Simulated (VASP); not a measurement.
# HfS2: single point with PBE+D3(BJ)

HfS2, a slab with vacuum:

```
CELL_PARAMETERS angstrom
3.61844 0.00000 0.00000
-1.80922 3.13366 0.00000
0.00000 0.00000 23.32218
ATOMIC_POSITIONS crystal
Hf 0.00000 0.00000 0.25536
Hf 0.33333 0.66667 0.55769
S 0.33333 0.66667 0.31777
S 0.66667 0.33333 0.19295
S 0.66667 0.33333 0.62010
S 0.00000 0.00000 0.49528
```

This cell differs from its parent crystal: layers slid over each other.

```yaml
Program: VASP 6.6.1
Task: single point
Functional: PBE
Dispersion: D3(BJ)
Potentials_or_basis: VASP PAW PBE potentials, release 64 (Hf_pv, S)
Cutoff: 400 eV
k_mesh: 9 × 9 × 1
Occupations: gaussian, width 0.05 eV
Spin: no spin polarisation
```

- Largest force: 0.072 eV/Å
- Band gap on the k mesh: 1.22 eV (least direct gap 2.07 eV)
- Dispersion energy per atom: -0.251 eV

Forces in eV/Å, atoms in the order of the input:
```
Hf   0.000  0.000  0.033
Hf   0.000  0.000 -0.033
S    0.000  0.000 -0.012
S    0.000  0.000  0.072
S    0.000  0.000 -0.072
S    0.000  0.000  0.012
```

Levels at points of the mesh, in eV from the valence-band top:
```csv
k point,band 18,band 19,band 20,band 21,band 22,band 23,band 24,band 25,band 26,band 27
"(0.00, 0.00, 0.00)",-0.78,-0.01,-0.01,0.00,0.00,2.07,2.07,2.07,2.07,2.72
```

Wall time 90 s on 1 thread of Intel Xeon 8481C, on a shared host, peak memory 0.3 GiB.

Caveat: the cell differs from its parent crystal (layers slid over each other); spin-orbit coupling is left out, which moves the levels of the heavy elements.
